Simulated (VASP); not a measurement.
The system is CoGe3.

```
Ge Co
1.0
     3.92579    0.00000    0.00000
     0.00000    3.92579    0.00000
     0.00000    0.00000    3.92579
Ge Co
3 1
Cartesian
  0.0000 1.9629 1.9629
  1.9629 0.0000 1.9629
  1.9629 1.9629 0.0000
  0.0000 0.0000 0.0000
```

Base run:

```yaml
Program: VASP 6.6.1
Functional: PBEsol
Potentials_or_basis: VASP PAW PBE potentials, release 64 (Ge_d, Co)
Cutoff: 520 eV
k_mesh: 10 × 10 × 10
Occupations: gaussian, width 0.1 eV
Spin: collinear spin, ferromagnetic start
Starting_moments: "[0.05, 0.05, 0.05, 1.43] μB"
Fixed_moment: 1.5 μB
```

Its results: pressure 2.3 GPa; site moments Ge +0.05; Co +1.28 μB.

Q: The run is repeated on the same cell with these changes: fixed moment from 1.5 μB to 1.12 μB; moments at the start from [0.05, 0.05, 0.05, 1.43] to [0.02, 0.02, 0.02, 1.15]. What comes out?

A: Pressure 1.3 GPa; site moments Ge +0.02; Co +1.03 μB.

Caveats: the PAW data sets were made with another functional, which shifts forces and pressure a little; the total moment is fixed, so each spin has its own Fermi level and the state may be an excited one.

Timing: of two timed runs behind this (PBEsol single point; inputs of 4 atoms), the shorter took 4.8 min of wall time and the longer 5 min, on one MPI rank of AMD EPYC 7R13 (Zen 3). Launch command: `mpirun -np 1 vasp_std > vasp.out`. The hosts were shared with other jobs.
